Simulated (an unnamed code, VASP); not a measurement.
Sb5As3 in VASP and in the unnamed code

File INCAR:

```
PREC     = Accurate       # precision mode
ENCUT    = 520            # plane-wave cutoff, eV
EDIFF    = 1E-7           # SCF threshold, eV
ISMEAR   = 1              # smearing method
SIGMA    = 0.05           # smearing width, eV
LREAL    = Auto         
LASPH    = T              # aspherical terms in the spheres
NELM     = 100            # most SCF steps
ALGO     = Normal         # electronic algorithm
ISIF     = 2              # what is computed and relaxed
LWAVE    = F              # write WAVECAR
LCHARG   = F              # write CHGCAR
GGA      = PE             # functional
NBANDS   = 54             # bands
```

The input KPOINTS:

```
Automatic mesh
0
Gamma
  3 3 3
```

Contents of POSCAR:

```
Sb5As3
1.0
    4.3084000000      2.4874600000      7.5160000000
   -4.3084000000      2.4874600000      7.5160000000
    0.0000000000     -4.9749200000      7.5160000000
As Sb
6 10
Direct
    0.1167450000      0.1167450000      0.1167450000
    0.3832550000      0.3832550000      0.3832550000
    0.3832550000      0.8832550000      0.3832550000
    0.8832550000      0.3832550000      0.8832550000
    0.6167450000      0.6167450000      0.1167450000
    0.6167450000      0.6167450000      0.6167450000
    0.1167450000      0.1167450000      0.6167450000
    0.3832550000      0.3832550000      0.8832550000
    0.1167450000      0.6167450000      0.1167450000
    0.1167450000      0.6167450000      0.6167450000
    0.3832550000      0.8832550000      0.8832550000
    0.6167450000      0.1167450000      0.1167450000
    0.8832550000      0.3832550000      0.3832550000
    0.6167450000      0.1167450000      0.6167450000
    0.8832550000      0.8832550000      0.3832550000
    0.8832550000      0.8832550000      0.8832550000
```

Input for the unnamed code:

```yaml
crystal:
  lattice:
    - [4.3084, 2.48746, 7.516]
    - [-4.3084, 2.48746, 7.516]
    - [0.0, -4.97492, 7.516]
  atoms:
    - { symbol: As, position: [0.116745, 0.116745, 0.116745] }
    - { symbol: As, position: [0.383255, 0.383255, 0.383255] }
    - { symbol: Sb, position: [0.116745, 0.116745, 0.616745] }
    - { symbol: Sb, position: [0.383255, 0.383255, 0.883255] }
    - { symbol: Sb, position: [0.116745, 0.616745, 0.116745] }
    - { symbol: As, position: [0.383255, 0.883255, 0.383255] }
    - { symbol: Sb, position: [0.116745, 0.616745, 0.616745] }
    - { symbol: Sb, position: [0.383255, 0.883255, 0.883255] }
    - { symbol: Sb, position: [0.616745, 0.116745, 0.116745] }
    - { symbol: Sb, position: [0.883255, 0.383255, 0.383255] }
    - { symbol: Sb, position: [0.616745, 0.116745, 0.616745] }
    - { symbol: As, position: [0.883255, 0.383255, 0.883255] }
    - { symbol: As, position: [0.616745, 0.616745, 0.116745] }
    - { symbol: Sb, position: [0.883255, 0.883255, 0.383255] }
    - { symbol: As, position: [0.616745, 0.616745, 0.616745] }
    - { symbol: Sb, position: [0.883255, 0.883255, 0.883255] }
kpoints:
  mp_grid:
    grid: [3, 3, 3]
hamiltonian:
  xc: pbe
  pseudopotentials:
    kind: paw
scf:
  occupations:
    method: methfessel_paxton
    width: 0.05
output:
  forces: true
  stress: true
```

Alike in both runs: task single point; functional PBE; k mesh 3 × 3 × 3; occupations methfessel-paxton of order 1, width 0.05 eV; no spin polarisation.

|  | VASP | unnamed code |
| --- | --- | --- |
| version | VASP 6.6.1 | unnamed code |
| potentials or method | VASP PAW PBE potentials, release 64 (As, Sb) | plane waves, PAW |
| plane-wave cutoff (eV) | 520 | 420 |
| valence electrons in the cell | 80 | 240 |

```csv
,VASP,unnamed code,unnamed code less VASP
pressure (GPa),-3.6,-3.6,-0.02
rms of the force components (eV/Å),0.500,0.501,+0.0004
```

VASP's potentials hold 80 valence electrons a cell and the unnamed code's 240, so a difference there can come from the potentials and not from the codes.

Neither program's run includes spin-orbit coupling.
